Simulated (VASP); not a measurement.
Set up this calculation in VASP 6.6.1, as the native input.

```yaml
Task: single point
Functional: PBEsol
Potentials_or_basis: VASP PAW PBE potentials, release 64 (Cs_sv, Sn_d, I)
Cutoff: 520 eV
k_mesh: 6 × 6 × 6
Occupations: gaussian, width 0.03 eV
Spin: no spin polarisation
Dipole_correction: no
Further_INCAR_settings: ALGO = Normal; EDIFF = 1e-06; NBANDS = 30
```

The structure of CsSnI3 lies in POSCAR:

```
CsSnI3
1.0
    6.2057000000      0.0000000000      0.0000000000
    0.0000000000      6.2057000000      0.0000000000
    0.0000000000      0.0000000000      6.2057000000
Cs Sn I
1 1 3
Direct
    0.0000000000      0.0000000000     -0.0322284351
    0.5000000000      0.5000000000      0.5000000000
    0.0000000000      0.5000000000      0.5000000000
    0.5000000000      0.0000000000      0.5000000000
    0.5000000000      0.5000000000      0.0000000000
```

This cell differs from its parent crystal: -0.200) A along [1 1 0] and z.

The input as run:

INCAR

```
PREC     = Accurate       # precision mode
ENCUT    = 520            # plane-wave cutoff, eV
EDIFF    = 1E-6           # SCF threshold, eV
ISMEAR   = 0              # smearing method
SIGMA    = 0.03           # smearing width, eV
LREAL    = F              # projectors in reciprocal space
LASPH    = T              # aspherical terms in the spheres
NELM     = 100            # most SCF steps
ALGO     = Normal         # electronic algorithm
ISIF     = 2              # what is computed and relaxed
LWAVE    = F              # write WAVECAR
LCHARG   = F              # write CHGCAR
GGA      = PS             # functional
NBANDS   = 30             # bands
```

KPOINTS

```
regular mesh
0
Gamma
  6 6 6
```

Potentials or basis: VASP PAW PBE potentials, release 64 (Cs_sv, Sn_d, I).

Launch:

```console
$ cat potpaw_PBE.64/Cs_sv/POTCAR potpaw_PBE.64/Sn_d/POTCAR potpaw_PBE.64/I/POTCAR > POTCAR
$ mpirun -np 1 vasp_std > vasp.out
```

It gave:

```json
{
  "Pressure": "-0.5 GPa",
  "Largest force": "0.013 eV/Å",
  "Band gap on the k mesh": "0.26 eV"
}
```

Caveat: the cell differs from its parent crystal (-0.200) A along [1 1 0] and z); semilocal functionals underestimate gaps, and a narrow one can read as zero; the PAW data sets were made with another functional, which shifts forces and pressure a little; spin-orbit coupling is left out, which moves the levels of the heavy elements.

It took 7 min on 1 thread of Intel Xeon 8259CL (shared host), peak memory 0.51 GiB.
